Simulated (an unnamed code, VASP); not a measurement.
## One calculation of Bi2Se3, two programs

```xyz
5
Lattice="2.0646 1.1920 9.5134 -2.0646 1.1920 9.5134 0.0000 -2.3840 9.5134" Properties=species:S:1:pos:R:3 pbc="T T T"
Bi    0.0000    0.0000   11.4389
Bi    0.0000    0.0000   17.1013
Se    0.0000    0.0000    0.0000
Se    0.0000    0.0000    6.0420
Se    0.0000    0.0000   22.4983
```

Change from the starting cell: volume scaled by 0.99, crystal datasets.

Alike in both runs: task electric field gradients; functional PBE; k mesh 6 × 6 × 6; occupations fermi-dirac, width 0.03 eV; no spin polarisation.

|  | VASP | unnamed code |
| --- | --- | --- |
| version | VASP 6.6.1 | unnamed code |
| potentials or method | VASP PAW PBE potentials, release 64 (Bi_d, Se), cutoff 520 eV | all-electron PAW with datasets made for the crystal, scalar-relativistic |

The unnamed code gave:

| Property | Result |
| --- | --- |
| pressure (GPa) | 3.2 |
| rms of the force components (eV/Å) | 0.122 |
| size of Vzz on the site where it differs most (V/Å²) | 77.1 |

Problem. What did VASP give for the same quantities?

Solution. Pressure (GPa): 3.2; rms of the force components (eV/Å): 0.128; size of Vzz on the site where it differs most (V/Å²): 73.7.

Atom by atom the forces differ by 0.006 eV/Å (rms over components). The unnamed code ran all-electron here, and VASP with PAW potentials.

Spin-orbit coupling is off throughout.

Run times:

|  | VASP | unnamed code |
| --- | --- | --- |
| wall time | not given | 11 s |
| run on | 1 core | 2 threads |
| processor | Intel Xeon Platinum 8259CL (Skylake/Cascade Lake) | Intel Xeon Platinum 8375C (Ice Lake) |
| launch command | `mpirun -np 1 vasp_std > vasp.out` | `dft run input.yaml --threads 2 --pin off --max-ram 6144MiB --backend cpu --events-out ev --progress --plain --runs-dir out` |

Each run was timed once on a host shared with other jobs, which can slow it. A time includes anything else that the run computed. The unnamed code was a development build. These times show the scale of the cost.
